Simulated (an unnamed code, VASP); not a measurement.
CaSe: VASP beside the unnamed code

The input INCAR:

```
SYSTEM = CaSe
PREC     = Accurate       ! precision mode
ENCUT    = 520            ! plane-wave cutoff, eV
EDIFF    = 1E-6           ! SCF threshold, eV
ISMEAR   = -1             ! smearing method
SIGMA    = 0.02           ! smearing width, eV
LREAL    = .FALSE.        ! projectors in reciprocal space
LASPH    = .TRUE.         ! aspherical terms in the spheres
NELM     = 60             ! most SCF steps
ALGO     = Normal         ! electronic algorithm
ISIF     = 2              ! what is computed and relaxed
LWAVE    = .FALSE.        ! write WAVECAR
LCHARG   = .TRUE.         ! write CHGCAR
GGA      = PE             ! functional
LELF     = .TRUE.         ! ELF
LVHAR    = .TRUE.       
NBANDS   = 24             ! bands
```

KPOINTS

```
regular mesh
0
G
  6 6 4
  0 0 0
```

POSCAR

```
CaSe
1.0
    5.1307365884      0.0000000000      0.0000000000
   -2.5653682942      4.4433482256      0.0000000000
    0.0000000000      0.0000000000      5.8325897322
Ca Se
2 2
Direct
    0.3333333333      0.6666666667     -0.0625000000
    0.6666666667      0.3333333333      0.4375000000
    0.3333333333      0.6666666667      0.4375000000
    0.6666666667      0.3333333333      0.9375000000
```

Input for the unnamed code:

```yaml
crystal:
  lattice:
    - [5.1307365884, 0.0, 0.0]
    - [-2.5653682942, 4.4433482256, 0.0]
    - [0.0, 0.0, 5.8325897322]
  atoms:
    - { symbol: Ca, position: [0.3333333333, 0.6666666667, -0.0625] }
    - { symbol: Ca, position: [0.6666666667, 0.3333333333, 0.4375] }
    - { symbol: Se, position: [0.3333333333, 0.6666666667, 0.4375] }
    - { symbol: Se, position: [0.6666666667, 0.3333333333, 0.9375] }
kpoints:
  mp_grid: { grid: [6, 6, 4] }
  band_path:
    path:
      - [0.0, 0.0, 0.0]
      - [0.5, 0.0, 0.0]
      - [0.3333333333, 0.3333333333, 0.0]
      - [0.0, 0.0, 0.5]
      - [0.5, 0.0, 0.5]
      - [0.3333333333, 0.3333333333, 0.5]
    npoints: 1
hamiltonian:
  xc: pbe
scf:
  occupations: { method: fermi_dirac, width: 0.02 }
  n_extra_bands: 5
output:
  forces: true
  stress: true
  eigenvalues: true
```

Change from the starting cell: epitaxial_xy strain +2.5%.

Alike in both runs: task single point; functional PBE; k mesh 6 × 6 × 4; occupations fermi-dirac, width 0.02 eV; no spin polarisation.

|  | VASP | unnamed code |
| --- | --- | --- |
| version | VASP 6.6.1 | unnamed code |
| potentials or method | VASP PAW PBE potentials, release 64 (Ca_sv, Se) | plane waves, PAW |
| plane-wave cutoff (eV) | 520 | 420 |
| valence electrons in the cell | 32 | 52 |

|  | VASP | unnamed code | unnamed code less VASP |
| --- | --- | --- | --- |
| gap on the k mesh at the Fermi level (eV) | 2.47 | 2.47 | +0.006 |
| pressure (GPa) | -0.7 | -0.8 | -0.11 |
| traceless stress, the component that is largest in VASP (GPa) | 1.29 | 1.25 | -0.042 |

VASP's potentials hold 32 valence electrons a cell and the unnamed code's 52, so a difference there can come from the potentials and not from the codes.

Time and hardware:

- unnamed code: 11 s of wall time on 2 threads (processor not recorded), started by `dft run input.yaml --threads 2 --pin off --max-ram 2211MiB --backend cpu --events-out ev --progress --plain --runs-dir out`.

Each time is that of a single run on a shared host, so it is rough. A time includes anything else that the run computed. The unnamed code was a development build. These times show the scale of the cost.
